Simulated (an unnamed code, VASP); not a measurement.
BN in VASP and in the unnamed code

```
CELL_PARAMETERS angstrom
2.53103 0.00000 0.00000
-1.26552 2.19194 0.00000
0.00000 0.00000 4.26569
ATOMIC_POSITIONS crystal
B 0.33333 0.66667 0.99976
B 0.66667 0.33333 0.49976
N 0.33333 0.66667 0.37424
N 0.66667 0.33333 0.87424
```

Change from the starting cell: strained cell.

Alike in both runs: functional PBEsol; k mesh 9 × 9 × 6; occupations gaussian, width 0.02 eV; no spin polarisation.

The unnamed code relaxed the structure, and its values are those at the end. VASP's run is a single point on that final structure, the one shown.

|  | VASP | unnamed code |
| --- | --- | --- |
| version | VASP 6.6.1 | unnamed code |
| potentials or method | VASP PAW PBE potentials, release 64 (B, N) | scalar-relativistic, plane waves, PAW |
| plane-wave cutoff (eV) | 600 | 420 |
| valence electrons in the cell | 16 | 16 |

|  | VASP | unnamed code | unnamed code less VASP |
| --- | --- | --- | --- |
| gap on the k mesh at the Fermi level (eV) | 4.89 | 4.90 | +0.013 |
| least direct gap on the mesh (eV) | 7.91 | 7.91 | -0.001 |
| pressure (GPa) | -2.2 | -2.7 | -0.47 |
| rms of the force components (eV/Å) | 0.007 | 0.000 | -0.0065 |

VASP's potentials were made for PBE, not for PBEsol, and the unnamed code warns of the same on its side. With one functional, cell and mesh, what is left measures potentials, basis and numerics. The unnamed code's warnings: stress scf threshold loose.

Cost of the runs:

- unnamed code: 1.2 s of wall time on 4 threads of an Intel Xeon Platinum 8259CL (Skylake/Cascade Lake), started by `dft run input.yaml --threads 4 --pin off --max-ram 10240MiB --backend cpu --events-out ev --progress --plain --runs-dir out`.

Each run was timed once on a shared host, so it is rough. The unnamed code's time covers its whole relaxation, of 2 steps. The unnamed code was a development build.
